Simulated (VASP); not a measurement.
# Ta (P6_3/mmc) in VASP: relaxation of cell and atoms with PBEsol

Aim: the relaxation of cell and atoms of Ta with PBEsol.

Program: VASP 6.6.1. These are calculated values, not measurements. Logs are shortened: lines on timing, memory, paths and dates and some standing lists are left out, and cuts for length are marked.

## 1. The cell of the first run

It takes space group P6_3/mmc (No. 194, hexagonal). Conventional cell: a = 2.940 Å, b = 2.940 Å, c = 4.801 Å, α = 90.00°, β = 90.00°, γ = 120.00°. Within 3.9 Å of Ta (site symmetry -6m2) lie 12 Ta at 2.94 Å.

This isn't the form of Ta at room conditions, which is bcc.

## 2. Relaxation of cell and atoms, PBEsol

File INCAR:

```
  ALGO = Normal
  EDIFF = 1E-7
  EDIFFG = -0.01
  ENCUT = 500
  GGA = PS
  GGA_COMPAT = False
  IBRION = 2
  ISIF = 3
  ISMEAR = 1
  LASPH = True
  LCHARG = False
  LREAL = False
  LWAVE = False
  NELM = 120
  NELMIN = 4
  NSW = 80
  PREC = Accurate
  SIGMA = 0.05
```

File KPOINTS:

```
k-points
0
Gamma
  9 9 5
```

File POSCAR:

```
Ta
1.0
    2.9400000000      0.0000000000      0.0000000000
   -1.4700000000      2.5461146871      0.0000000000
    0.0000000000      0.0000000000      4.8010200000
Ta
2
Direct
    0.3333333333      0.6666666667      0.2500000000
    0.6666666667      0.3333333333      0.7500000000
```

Potentials or basis: VASP PAW PBE potentials, release 64 (Ta_pv).

Launch:

```
cat potpaw_PBE.64/Ta_pv/POTCAR > POTCAR
mpirun -np 1 vasp_std > vasp.out
```

OUTCAR:

```text
EDIFF = 1E-7
   EDIFFG = -0.01
   ENCUT = 500
   GGA = PS
   IBRION = 2
   ISIF = 3
   ISMEAR = 1
   LASPH = True
   LREAL = False
   NELM = 120
   NELMIN = 4
   NSW = 80
   PREC = Accurate

 ion  position               nearest neighbor table
   1  0.333  0.667  0.250-   2 2.94   2 2.94   2 2.94   2 2.94   2 2.94   2 2.94
   2  0.667  0.333  0.750-   1 2.94   1 2.94   1 2.94   1 2.94   1 2.94   1 2.94

  LATTYP: Found a hexagonal cell.
 ALAT       =     2.9400000000
 C/A-ratio  =     1.6330000000

  Lattice vectors:

 A1 = (   2.9400000000,   0.0000000000,   0.0000000000)
 A2 = (  -1.4700000000,   2.5461146871,   0.0000000000)
 A3 = (   0.0000000000,   0.0000000000,   4.8010200000)

Analysis of symmetry for initial positions (statically):
=====================================================================
 Subroutine PRICEL returns:
 Original cell was already a primitive cell.

 Routine SETGRP: Setting up the symmetry group for a
 hexagonal supercell.

 Subroutine GETGRP returns: Found 24 space group operations
 (whereof 12 operations were pure point group operations)
 out of a pool of 24 trial point group operations.

The static configuration has the point symmetry D_3d.
 The point group associated with its full space group is D_6h.

Analysis of symmetry for dynamics (positions and initial velocities):
=====================================================================
 Subroutine PRICEL returns:
 Original cell was already a primitive cell.

 Routine SETGRP: Setting up the symmetry group for a
 hexagonal supercell.

 Subroutine GETGRP returns: Found 24 space group operations
 (whereof 12 operations were pure point group operations)
 out of a pool of 24 trial point group operations.

The dynamic configuration has the point symmetry D_3d.
 The point group associated with its full space group is D_6h.

 Subroutine INISYM returns: Found 24 space group operations
 (whereof 12 operations are pure point group operations),
 and found     1 'primitive' translations

----------------------------------------------------------------------------------------

                                     Primitive cell

  volume of cell :      35.9384

  direct lattice vectors                    reciprocal lattice vectors
     2.940000000  0.000000000  0.000000000     0.340136054  0.196377643  0.000000000
    -1.470000000  2.546114687  0.000000000     0.000000000  0.392755285  0.000000000
     0.000000000  0.000000000  4.801020000     0.000000000  0.000000000  0.208289072

  length of vectors
     2.940000000  2.940000000  4.801020000     0.392755285  0.392755285  0.208289072

  position of ions in fractional coordinates (direct lattice)
     0.333333333  0.666666667  0.250000000
     0.666666667  0.333333333  0.750000000

  ion indices of the primitive-cell ions
   primitive index   ion index
                 1           1
                 2           2

----------------------------------------------------------------------------------------

 KPOINTS: k-points

Automatic generation of k-mesh.
 Grid dimensions read from file:
 generate k-points for:    9    9    5

 Generating k-lattice:

  Cartesian coordinates                     Fractional coordinates (reciprocal lattice)
     0.037792895  0.021819738  0.000000000     0.111111111  0.000000000  0.000000000
     0.000000000  0.043639476  0.000000000     0.000000000  0.111111111  0.000000000
     0.000000000  0.000000000  0.041657814     0.000000000  0.000000000  0.200000000

  Length of vectors
     0.043639476  0.043639476  0.041657814

  Shift w.r.t. Gamma in fractional coordinates (k-lattice)
     0.000000000  0.000000000  0.000000000

 Subroutine IBZKPT returns following result:
 ===========================================

 Found     36 irreducible k-points:

 Following reciprocal coordinates:
            Coordinates               Weight
  0.000000  0.000000  0.000000      1.000000
  0.111111  0.000000  0.000000      6.000000
  0.222222  0.000000  0.000000      6.000000
  0.333333  0.000000  0.000000      6.000000
  0.444444  0.000000  0.000000      6.000000
  0.111111  0.111111  0.000000      6.000000
[... 16 lines left out ...]
  0.333333  0.222222  0.200000     24.000000
  0.333333  0.333333  0.200000      4.000000
 [... further k-points ...]
   k-points           NKPTS =     36   k-points in BZ     NKDIM =     36   number of bands    NBANDS=     15
   number of dos      NEDOS =    301   number of ions     NIONS =      2
   total plane-waves  NPLWV =  20736
   dimension x,y,z NGX =    24 NGY =   24 NGZ =   36
   dimension x,y,z NGXF=    48 NGYF=   48 NGZF=   72
   ions per type =               2
   NGX,Y,Z   is equivalent  to a cutoff of  13.57, 13.57, 12.47 a.u.
   NGXF,Y,Z  is equivalent  to a cutoff of  27.14, 27.14, 24.93 a.u.
 SYSTEM =  unknown system
   PREC   = accura    normal or accurate (medium, high low for compatibility)
   ISTART =      0    job   : 0-new  1-cont  2-samecut
   ICHARG =      2    charge: 1-file 2-atom 10-const
   ISPIN  =      1    spin polarized calculation?
   LNONCOLLINEAR =      F non collinear calculations
   LSORBIT =      F    spin-orbit coupling
   LASPH  =      T    aspherical Exc in radial PAW
   ENCUT  =  500.0 eV  36.75 Ry    6.06 a.u.   5.36  5.36  8.75*2*pi/ulx,y,z
   NELM   =    120;   NELMIN=  4; NELMDL= -5     # of ELM steps
   EDIFF  = 0.1E-06   stopping-criterion for ELM
   LREAL  =      F    real-space projection
   EDIFFG = -.1E-01   stopping-criterion for IOM
   NSW    =     80    number of steps for IOM
   IBRION =      2    ionic relax: 0-MD 1-quasi-New 2-CG
   NFREE  =      1    steps in history (QN), initial steepest desc. (CG)
   ISIF   =      3    stress and relaxation
   ISYM   =      2    0-nonsym 1-usesym 2-fastsym
   POTIM  = 0.5000    time-step for ionic-motion
   TEBEG  =    0.0;   TEEND  =   0.0 temperature during run
   PSTRESS=    0.0 pullay stress
   NELECT =      22.0000    total number of electrons
   NUPDOWN=      -1.0000    fix difference up-down
   EMIN   =  10.00;   EMAX   =-10.00  energy-range for DOS
   EFERMI =   0.00;   METHOD = LEGACY
   ISMEAR =     1;   SIGMA  =   0.05  broadening in eV -4-tet -1-fermi 0-gaus
   EFERMI_NEDOS =   21; number of points for ismear=-14 and -15
   IALGO  =     38    algorithm
   IMIX   =      4    mixing-type and parameters
     AMIX     =   0.40;   BMIX     =  1.00
     AMIX_MAG =   1.60;   BMIX_MAG =  1.00
  volume/ion in A,a.u.               =      17.97       121.26
  Fermi-wavevector in a.u.,A,eV,Ry     =   1.390047  2.626808 26.289591  1.932230
  Thomas-Fermi vector in A             =   2.514019
   LORBIT       =      0    0 simple, 1 ext, 2 COOP (PROOUT), +10 PAW based schemes
   GGA     = PS    functional components
   LHFCALC =     F    Hartree Fock is set to
   AEXX    =    0.0000 exact exchange contribution
   IVDW    =     0    specifies the selected vdW correction
   LEPSILON=     F    determine dielectric tensor
   LRPA    =     F    only Hartree local field effects (RPA)
 conjugate gradient relaxation of ions
 non-spin polarized calculation
 Methfessel and Paxton  Order N= 1 SIGMA  =   0.05
  energy-cutoff  :      500.00
  volume of cell :       35.94
 maximum number of plane-waves:       941
 NGX is ok and might be reduce to    24

--------------------------------------- Ionic step        1  -------------------------------------------

 number of electron      22.0000002 magnetization

 Free energy of the ion-electron system (eV)
  ---------------------------------------------------
  ext. energy  EPLUGINS =         0.00000000
  ---------------------------------------------------
  free energy    TOTEN  =       -24.40096942 eV

  energy without entropy =      -24.40081818  energy(sigma->0) =      -24.40091901

------------------------ aborting loop because EDIFF is reached ----------------------------------------

  FORCE on cell =-STRESS in cart. coord.  units (eV):
  Direction    XX          YY          ZZ          XY          YZ          ZX
  --------------------------------------------------------------------------------------
  -------------------------------------------------------------------------------------
  Total       -0.1860226     -0.1860226      1.7452671      0.0000000      0.0000000     -0.0000000
  in kB       -8.2931096     -8.2931096     77.8061062      0.0000000      0.0000000     -0.0000000
  external PRESSURE =      20.4066290 kB  Pullay stress =       0.0000000 kB
[... 89 lines left out ...]
  FREE ENERGIE OF THE ION-ELECTRON SYSTEM (eV)
  ---------------------------------------------------
  free  energy   TOTEN  =       -24.4458923359 eV

  energy  without entropy=      -24.4440911003  energy(sigma->0) =      -24.44529192

[... ionic steps 4 to 8 ...]

--------------------------------------- Ionic step        9  -------------------------------------------

 number of electron      22.0000000 magnetization

------------------------ aborting loop because EDIFF is reached ----------------------------------------
[... 67 lines left out ...]
--------------------------------------- Ionic step       11  -------------------------------------------

 number of electron      22.0000001 magnetization

 Free energy of the ion-electron system (eV)
  ---------------------------------------------------
  ext. energy  EPLUGINS =         0.00000000
  ---------------------------------------------------
  free energy    TOTEN  =       -24.50241662 eV

  energy without entropy =      -24.50235991  energy(sigma->0) =      -24.50239771

 E-fermi :   5.6940     XC(G=0): -12.6742

 val. band max:        5.6726096927   @ k =   0.2222   0.0000   0.4000
 cond. band min:       5.7060217344   @ k =   0.3333   0.0000   0.2000
 fundamental gap:      0.0334120417
 Fermi energy:         5.6940296483

 k-point     1 :       0.0000    0.0000    0.0000
  band No.  band energies     occupation
      1     -28.8034      2.00000
      2     -27.9168      2.00000
      3     -27.7431      2.00000
      4     -27.7431      2.00000
      5     -27.6585      2.00000
      6     -27.6585      2.00000
      7      -2.6314      2.00000
      8       0.6171      2.00000
      9       4.9259      2.00000
     10       5.5712      2.00281
     11       6.3011     -0.00000
     12       6.3011     -0.00000
     13       6.8589      0.00000
     14       6.8589      0.00000
[... 401 lines left out ...]
      2     -28.5786      2.00000
      3     -28.5786      2.00000
      4     -28.4479      2.00000
      5     -28.1175      2.00000
      6     -28.1175      2.00000
      7       2.9145      2.00000
      8       3.5593      2.00000
      9       3.5593      2.00000
     10       4.0549      2.00000
     11       5.0937      2.00000
     12       5.0937      2.00000
     13       6.7661      0.00000
     14       8.8798      0.00000
     15      10.2812      0.00000

 [... further k-points ...]

------------------------ aborting loop because EDIFF is reached ----------------------------------------

  FORCE on cell =-STRESS in cart. coord.  units (eV):
  Direction    XX          YY          ZZ          XY          YZ          ZX
  --------------------------------------------------------------------------------------
  -------------------------------------------------------------------------------------
  Total        0.0002327      0.0002327      0.0006806      0.0000000      0.0000000      0.0000000
  in kB        0.0102702      0.0102702      0.0300410      0.0000000      0.0000000      0.0000000
  external PRESSURE =       0.0168605 kB  Pullay stress =       0.0000000 kB
[... 17 lines left out ...]
  FREE ENERGIE OF THE ION-ELECTRON SYSTEM (eV)
  ---------------------------------------------------
  free  energy   TOTEN  =       -24.5024166151 eV

  energy  without entropy=      -24.5023599070  energy(sigma->0) =      -24.50239771

 reached required accuracy - stopping structural energy minimisation
```

Run time: 1.7 min. Hardware: 1 thread of Intel Xeon 8481C, shared host; peak memory 0.17 GiB.

Results:

```
Free energy                           : -24.5024 eV
Relaxed volume                        : 18.15 Å³/atom
Relaxed cell                          : a = 2.852 Å, b = 2.852 Å, c = 5.153 Å, α = 90.00°, β = 90.00°, γ = 120.00°
Space group after relaxing (to 0.1 Å) : P6_3/mmc (No. 194)
Energy gained by relaxing             : 50.7 meV/atom
Ionic steps                           : 11
Pressure after relaxing               : 0.0 GPa
Band gap on the k mesh                : zero (bands 11 and 12 overlap by 1.63 eV)
```

Step by step:
```
step  energy change (eV)  largest force (eV/Å)  pressure (GPa)  volume (Å³)
   1              0.0000                0.0000            2.04        35.94
   2             -0.0412                0.0000           -4.46        37.12
   3             -0.0449                0.0000           -6.43        37.48
   4             -0.0665                0.0000           -6.12        37.42
   5             -0.0771                0.0000           -4.31        37.18
   6             -0.0849                0.0000           -5.17        37.29
   7             -0.0957                0.0000           -3.12        36.88
   8             -0.1013                0.0000           -0.30        36.35
   9             -0.1013                0.0000           -0.13        36.32
  10             -0.1014                0.0000           -0.09        36.31
  11             -0.1014                0.0000            0.00        36.30
```

Final structure:
```
CELL_PARAMETERS angstrom
2.85195 0.00000 0.00000
-1.42598 2.46986 0.00000
0.00000 0.00000 5.15341
ATOMIC_POSITIONS crystal
Ta 0.33333 0.66667 0.25000
Ta 0.66667 0.33333 0.75000
```

Caveat: the PAW data sets were made with another functional, which shifts forces and pressure a little; spin-orbit coupling is left out, which moves the levels of the heavy elements.

The gap in the log of VASP goes by the Fermi energy; the results here count the filled bands.